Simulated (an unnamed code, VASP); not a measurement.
# One calculation of V, two programs

```xyz
1
Lattice="2.4488 0.0122 0.0122 0.0122 2.4488 0.0122 0.0122 0.0122 2.4488" Properties=species:S:1:pos:R:3 pbc="T T T"
V     0.0000    0.0000    0.0000
```

Alike in both runs: task electric field gradients; functional PBE; k mesh 14 × 14 × 14; collinear spin.

|  | VASP | unnamed code |
| --- | --- | --- |
| version | VASP 6.6.1 | unnamed code |
| potentials or method | VASP PAW PBE potentials, release 64 (V_sv), cutoff 400 eV | all-electron PAW with datasets made for the crystal, scalar-relativistic |
| occupations | methfessel-paxton of order 1, width 0.01 eV | cold, width 0.01 eV |

```tsv
	VASP	unnamed code	unnamed code less VASP
gap on the k mesh at the Fermi level (eV)	none	none	-
pressure (GPa)	-1.8	-0.6	+1.12
traceless stress, the component that is largest in VASP (GPa)	1.46	1.47	+0.011
net moment per atom (μB)	0.00	0.00	0.000
```

A gap of «none» marks a metal or a gap that the smearing closes. The unnamed code ran all-electron here, and VASP with PAW potentials. The unnamed code's warnings: seeded moment not kept, stability check not made.

Cost of the runs:

|  | VASP | unnamed code |
| --- | --- | --- |
| wall time | not given | 45 s |
| run on | 4 cores (one MPI rank each) | 1 thread |
| processor | Intel Xeon 6975P-C (Granite Rapids) | Arm Neoverse V1 |
| launch command | `mpirun -np 4 vasp_std > vasp.out` | `dft run input.yaml --threads 1 --pin off --max-ram 3072MiB --backend cpu --events-out ev --progress --plain --runs-dir out` |

Each run was timed once on a host shared with other jobs, which can slow it. A time includes anything else that the run computed. The unnamed code was a development build.
